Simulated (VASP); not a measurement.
OsPd:

```
Os Pd
1.0
     3.78134    0.00000    0.00000
    -0.03564    3.78117    0.00000
    -0.03564   -0.03598    3.78099
Os Pd
1 1
Cartesian
  0.0000 0.0000 0.0000
  1.8550 1.8726 1.8905
```

* Program: VASP 6.6.1
* Task: relaxation of cell and atoms
* Functional: LDA
* Potentials or basis: VASP PAW LDA potentials, release 64 (Os, Pd)
* Cutoff: 600 eV
* k mesh: 5 × 5 × 5, shifted
* Occupations: fermi-dirac, width 0.1334 eV
* Spin: no spin polarisation

At the start: pressure -35.1 GPa; volume 27.03 Å³/atom.

Where does the relaxation end?

Over 12 steps the energy falls by 2945.1 meV/atom and the volume is 14.11 Å³/atom (-47.8 %); space group Pm-3m (No. 221, to 0.1 Å) before and after.

The path:
```csv
step,energy change (eV),largest force (eV/Å),pressure (GPa),volume (Å³)
1,0.0000,0.0000,-35.13,54.06
2,-0.6751,0.0000,276.07,19.69
3,-2.7521,0.0000,-43.25,42.92
4,-4.6485,0.0000,-40.31,35.85
5,-5.8226,0.0000,16.30,26.97
6,-5.8693,0.0000,-6.93,28.89
7,-5.8837,0.0000,-0.54,28.28
8,-5.8792,0.0000,4.15,27.87
9,-5.8509,0.0000,-10.25,29.25
10,-5.8889,0.0000,-1.14,28.32
11,-5.8887,0.0000,1.09,28.12
12,-5.8901,0.0000,-0.08,28.23
```

Final structure:
```cif
data_structure
_symmetry_space_group_name_H-M 'P 1'
_symmetry_Int_Tables_number 1
_cell_length_a 3.0448
_cell_length_b 3.0448
_cell_length_c 3.0448
_cell_angle_alpha 89.995
_cell_angle_beta 89.995
_cell_angle_gamma 89.995
_cell_volume 28.23
loop_
_atom_site_label
_atom_site_type_symbol
_atom_site_fract_x
_atom_site_fract_y
_atom_site_fract_z
_atom_site_occupancy
Os1 Os 0.00000 0.00000 0.00000 1
Pd1 Pd 0.50000 0.50000 0.50000 1
```

Caveat: the volume moved by over 15 % at a fixed basis, so the end points are rough.

Time and hardware: the LDA cell relaxation behind this (2 atoms in its input) took 5.1 min on one MPI rank of Intel Xeon 8481C. Launch command: `mpirun -np 1 vasp_std > vasp.out`. The host was shared with other jobs.
